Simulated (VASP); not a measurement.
Runs of VASP 6.6.1 on CdTe. The structure is that of space group F-43m (No. 216), or close to it. The cells are those of the table. 

```tsv
level	cell	cutoff (eV)	grid for exact exchange (PRECFOCK)	screening parameter	gap on the mesh (eV)	pressure (GPa)
PBE	a = 4.652, b = 4.652, c = 4.638 Å, angles 60.1, 60.1, 59.8°, 2 atoms	500	-	-	0.62	1.1
HSE06	a = 4.652, b = 4.652, c = 4.638 Å, angles 60.1, 60.1, 59.8°, 2 atoms	520	Normal	0.2079 1/Å	(b)	0.0
PBE	a = 4.638 Å, angles 60.0°, 2 atoms	500	-	-	0.65	1.3
HSE06	a = 4.639, b = 4.639, c = 4.526 Å, angles 60.8, 60.8, 61.6°, 2 atoms	520	Normal	0.2079 1/Å	1.30	(a)
PBE	a = 4.639, b = 4.639, c = 4.526 Å, angles 60.8, 60.8, 61.6°, 2 atoms	500	-	-	0.51	1.3
```

Alike in all rows: task single point; potentials or basis VASP PAW PBE potentials, release 64 (Cd, Te); no spin polarisation; k mesh 4 × 4 × 4; smearing gaussian 0.01 eV.

**Question.** Estimate the missing entries.

**Answer.** (a) 0.2; (b) 1.42.

Caveats: some runs use coarse meshes; spin-orbit coupling is left out, which moves the levels of the heavy elements; the PAW data sets were made with another functional, which shifts forces and pressure a little (some runs).

A k mesh can miss the band edges, and the runs leave out spin-orbit coupling on Cd, Te.

Wall-clock times with 2 atoms in the input: PBE single point (3 runs), 7.7 to 11 s each; HSE06 single point (2 runs), 12 to 16 min each. They ran on one MPI rank of various Intel Xeon processors. Launch command: `mpirun -np 1 vasp_std > vasp.out`. This isn't a like-for-like benchmark. The hosts were shared with other jobs.
